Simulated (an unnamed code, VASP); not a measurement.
**SiGe: VASP beside the unnamed code**

```xyz
4
Lattice="3.9371 0.0000 0.0000 -1.9686 3.4096 0.0000 0.0000 0.0000 6.5065" Properties=species:S:1:pos:R:3 pbc="T T T"
Si    1.9686    1.1365    5.6899
Si    0.0000    2.2731    2.4367
Ge    1.9686    1.1365    3.4091
Ge    0.0000    2.2731    0.1558
```

Alike in both runs: task single point; functional LDA; k mesh 12 × 12 × 6; occupations gaussian, width 0.03 eV; no spin polarisation.

|  | VASP | unnamed code |
| --- | --- | --- |
| version | VASP 6.6.1 | unnamed code |
| potentials or method | VASP PAW LDA potentials, release 64 (Si, Ge_d), cutoff 520 eV | scalar-relativistic, plane waves, PAW |
| valence electrons in the cell | 36 | 36 |

|  | VASP | unnamed code | unnamed code less VASP |
| --- | --- | --- | --- |
| gap on the k mesh at the Fermi level (eV) | none | none | - |
| pressure (GPa) | -3.2 | -3.3 | -0.07 |
| traceless stress, the component that is largest in VASP (GPa) | 5.68 | 5.66 | -0.019 |
| rms of the force components (eV/Å) | 1.194 | 1.192 | -0.0020 |

LDA's correlation is that of Perdew and Zunger in VASP and of Perdew and Wang (1992) in the unnamed code. Atom by atom the forces differ by 0.002 eV/Å (rms over components). A gap of «none» marks a metal or a gap that the smearing closes.

Time and hardware:

|  | VASP | unnamed code |
| --- | --- | --- |
| wall time | not given | 24 s |
| run on | 1 core | 1 thread |
| processor | AMD EPYC 7R43 (Zen 3) | Arm Neoverse N1 |
| launch command | `mpirun -np 1 vasp_std > vasp.out` | `dft run input.yaml --threads 1 --pin off --max-ram 2048MiB --backend cpu --events-out ev --progress --plain --runs-dir out` |

Each run was timed once on a shared host, so it is rough. A run may also have computed things that aren't shown. The unnamed code was a development build. These times show the scale of the cost.
